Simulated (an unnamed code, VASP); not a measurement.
## One calculation of Cd4Se3S, two programs

The input INCAR:

```
SYSTEM = Cd4Se3S
ALGO = Normal ; EDIFF = 1E-6
EDIFFG = -0.04 ; ENCUT = 600
GGA = PE ; IBRION = 2
ISIF = 3 ; ISMEAR = 0
LASPH = .True. ; LCHARG = .False.
LREAL = .False. ; LWAVE = .False.
NELM = 80 ; NSW = 90
PREC = Accurate ; SIGMA = 0.1
```

Contents of KPOINTS:

```
k-points
0
Gamma
  4 4 4
  0 0 0
```

POSCAR

```
Cd4Se3S
1.0
   -2.9451736700      2.9451736700      5.8903473400
    2.9451736700     -2.9451736700      5.8903473400
    2.9451736700      2.9451736700     -5.8903473400
Cd Se S
4 3 1
Direct
    0.8750000000      0.3750000000      0.0000000000
    0.1250000000      0.1250000000      0.5000000000
    0.3750000000      0.8750000000      0.0000000000
    0.6250000000      0.6250000000      0.5000000000
    0.2500000000      0.7500000000      0.5000000000
    0.7500000000      0.2500000000      0.5000000000
    0.0000000000      0.0000000000      0.0000000000
    0.5000000000      0.5000000000      0.0000000000
```

Input for the unnamed code:

```yaml
crystal:
  lattice:
    - [-2.94517367, 2.94517367, 5.89034734]
    - [2.94517367, -2.94517367, 5.89034734]
    - [2.94517367, 2.94517367, -5.89034734]
  atoms:
    - { symbol: Cd, position: [0.875, 0.375, 0.0] }
    - { symbol: Cd, position: [0.125, 0.125, 0.5] }
    - { symbol: Cd, position: [0.375, 0.875, 0.0] }
    - { symbol: Cd, position: [0.625, 0.625, 0.5] }
    - { symbol: Se, position: [0.25, 0.75, 0.5] }
    - { symbol: Se, position: [0.75, 0.25, 0.5] }
    - { symbol: Se, position: [0.0, 0.0, 0.0] }
    - { symbol: S, position: [0.5, 0.5, 0.0] }
basis:
  ecutwfc: 420
kpoints:
  mp_grid: { grid: [4, 4, 4] }
hamiltonian:
  xc: pbe
scf:
  occupations: { method: gaussian, width: 0.1 }
  lower_state_search: "off"
output:
  forces: true
  stress: true
  eigenvalues: true
relax:
  adjacent_minimum: "off"
  f_tol: 0.04
  max_steps: 70
  cell: { stress_tol: 0.4 }
```

Alike in both runs: task relaxation of cell and atoms; functional PBE; k mesh 4 × 4 × 4; occupations gaussian, width 0.1 eV; no spin polarisation.

```csv
,VASP,unnamed code
version,VASP 6.6.1,unnamed code
potentials or method,"VASP PAW PBE potentials, release 64 (Cd, Se, S)","scalar-relativistic, plane waves, PAW"
plane-wave cutoff (eV),600,420
valence electrons in the cell,72,134
```

The unnamed code gave:

- gap on the k mesh at the Fermi level, each at its own relaxed structure (eV): 0.60
- relaxed volume (Å³/atom): 28.91
- relaxed length of the cell vector where the two differ most in proportion (Å): 7.517

Problem. Which values does VASP return?

Solution. gap on the k mesh at the Fermi level, each at its own relaxed structure (eV): 0.60; relaxed volume (Å³/atom): 28.91; relaxed length of the cell vector where the two differ most in proportion (Å): 7.518.

VASP's potentials hold 72 valence electrons a cell and the unnamed code's 134, so a difference there can come from the potentials and not from the codes.

How long it took:

- unnamed code: 87 s of wall time on 1 thread of an AMD EPYC 7R43 (Zen 3), started by `dft run input.yaml --threads 1 --pin off --max-ram 2560MiB --backend cpu --events-out ev --progress --plain --runs-dir out`.

Each run was timed once on a shared host, so it is rough. The unnamed code's time covers its whole relaxation, of 4 steps. The unnamed code was a development build. These times show the scale of the cost.
